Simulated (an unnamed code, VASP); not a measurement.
## EuO in VASP and in the unnamed code

The input INCAR:

```
PREC = Accurate ; ENCUT = 600
EDIFF = 1E-6 ; ISMEAR = 0
SIGMA = 0.05 ; LREAL = False
LASPH = True ; NELM = 200
ALGO = Normal ; ISIF = 2
LWAVE = False ; LCHARG = False
ISPIN = 2 ; MAGMOM = 7.22 0
LORBIT = 11 ; LMAXMIX = 6
GGA = PE ; NBANDS = 22
GGA_COMPAT = False
```

File KPOINTS:

```
Automatic mesh
0
Gamma
  12 12 12
```

Contents of POSCAR:

```
EuO
1.0
    0.0000000000      2.4960984177      2.4960984177
    2.4960984177      0.0000000000      2.4960984177
    2.4960984177      2.4960984177      0.0000000000
Eu O
1 1
Direct
    0.0000000000      0.0000000000      0.0000000000
    0.5000000000      0.5000000000      0.5000000000
```

Input for the unnamed code:

```yaml
crystal:
  lattice:
    - [0.0, 2.4960984177, 2.4960984177]
    - [2.4960984177, 0.0, 2.4960984177]
    - [2.4960984177, 2.4960984177, 0.0]
  atoms:
    - { symbol: Eu, position: [0.0, 0.0, 0.0], spin: 7.22 }
    - { symbol: O, position: [0.5, 0.5, 0.5] }
basis:
  ecutwfc: 420
  ecutrho_ratio: 4
kpoints:
  mp_grid: { grid: [12, 12, 12] }
hamiltonian:
  xc: pbe
scf:
  occupations: { method: gaussian, width: 0.05 }
output:
  forces: true
  stress: true
  eigenvalues: true
  populations: true
magnetization:
  spin_polarized: true
```

Alike in both runs: task single point; functional PBE; k mesh 12 × 12 × 12; occupations gaussian, width 0.05 eV; collinear spin.

```csv
,VASP,unnamed code
version,VASP 6.6.1,unnamed code
potentials or method,"VASP PAW PBE potentials, release 64 (Eu, O)","scalar-relativistic, plane waves, PAW"
plane-wave cutoff (eV),600,420
valence electrons in the cell,23,23
```

|  | VASP | unnamed code | unnamed code less VASP |
| --- | --- | --- | --- |
| gap on the k mesh at the Fermi level (eV) | none | none | - |
| pressure (GPa) | 4.0 | 4.4 | +0.34 |
| net moment per atom (μB) | 3.46 | 3.47 | +0.007 |
| size of the moment on the site where the two differ most (μB) | 0.10 | 0.08 | -0.020 |

Site moments also hang on the region over which each program counts them. A gap of «none» marks a metal or a gap that the smearing closes. The functional is the same, so the differences come from potentials, cutoffs and numerics. The unnamed code's warnings: given moment on shells.

Neither program's run includes spin-orbit coupling.

Cost of the runs:

|  | VASP | unnamed code |
| --- | --- | --- |
| wall time | not given | 39 s |
| run on | 1 core | 2 threads |
| processor | Intel Xeon 6975P-C (Granite Rapids) | Intel Xeon at 2.5 GHz (Skylake/Cascade Lake) |
| launch command | `mpirun -np 1 vasp_std > vasp.out` | `dft run input.yaml --threads 2 --pin off --max-ram 5120MiB --backend cpu --events-out ev --progress --plain --runs-dir out` |

Each time is that of a single run on a shared host, so it is rough. A time includes anything else that the run computed. The unnamed code was a development build.
